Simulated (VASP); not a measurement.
Write the native input for VASP 6.6.1 that does the following.

```yaml
Task: single point
Functional: LDA
Potentials_or_basis: VASP PAW LDA potentials, release 64 (Se)
Cutoff: 500 eV
k_mesh: 15 × 15 × 15
Occupations: fermi-dirac, width 0.02 eV
Spin: no spin polarisation
Dipole_correction: no
Further_INCAR_settings: ALGO = Normal; EDIFF = 1e-06; NBANDS = 9
```

The structure of Se lies in POSCAR:

```
Se
1.0
    2.7821715534      0.0000000000      0.0000000000
    0.0000000000      2.7821715534      0.0000000000
    0.0000000000      0.0000000000      2.7821715534
Se
1
Direct
    0.0000000000      0.0000000000      0.0000000000
```

This isn't the form of Se at room conditions, which is trigonal, of chains.

These files were run (other wordings do the same):

INCAR

```
SYSTEM = Se
PREC = Accurate ; ENCUT = 500
EDIFF = 1E-6 ; ISMEAR = -1
SIGMA = 0.02 ; LREAL = .FALSE.
LASPH = .TRUE. ; NELM = 120
ALGO = Normal ; ISIF = 2
LWAVE = .FALSE. ; LCHARG = .FALSE.
NBANDS = 9 ; GGA_COMPAT = .FALSE.
```

KPOINTS

```
regular mesh
0
G
  15 15 15
  0 0 0
```

Potentials or basis: VASP PAW LDA potentials, release 64 (Se).

Run with:

```console
$ cat potpaw_LDA.64/Se/POTCAR > POTCAR
$ mpirun -np 1 vasp_std > vasp.out
```

Results of the run:

The pressure is -1.1 GPa and the band gap on the k mesh is zero (bands 3 and 4 overlap by 6.40 eV).

Run time: 8.4 s on 1 thread of Intel Xeon 8481C, with other jobs on the host, peak memory 0.13 GiB.
